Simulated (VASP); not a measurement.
A run of VASP 6.6.1 is set up as follows.

The input INCAR:

```
ALGO = Normal
EDIFF = 1E-6
ENCUT = 520
GGA = PE
ISIF = 2
ISMEAR = -1
ISPIN = 2
LASPH = T
LCHARG = F
LMAXMIX = 4
LORBIT = 11
LREAL = F
LWAVE = F
MAGMOM = 0.81 -0.01
NBANDS = 20
NELM = 150
NUPDOWN = 0.7
PREC = Accurate
SIGMA = 0.05
```

The input KPOINTS:

```
k-points
0
Gamma
  10 10 7
```

File POSCAR:

```
FePt
1.0
    2.7235000000      0.0000000000      0.0000000000
    0.0000000000      2.7235000000      0.0000000000
    0.0000000000      0.0000000000      3.7200000000
Fe Pt
1 1
Direct
    0.0000000000      0.0000000000      0.0000000000
    0.5000000000      0.5000000000      0.5000000000
```

Potentials or basis: VASP PAW PBE potentials, release 64 (Fe, Pt).

The run is started by

```sh
$ cat potpaw_PBE.64/Fe/POTCAR potpaw_PBE.64/Pt/POTCAR > POTCAR
$ mpirun -np 1 vasp_std > vasp.out
```

**Question.** Predict the pressure.

**Answer.** -11.9 GPa.

Stress tensor (GPa, compression positive):
```
-13.54   0.00   0.00
  0.00 -13.54   0.00
  0.00   0.00  -8.58
```

Caveat: the cell stands under tension; the total moment is fixed, so each spin has its own Fermi level and the state may be an excited one.

Run time: the PBE single point behind this (2 atoms in its input) took 63 s on one MPI rank of Intel Xeon 8481C. The host was shared, so the time is rough.
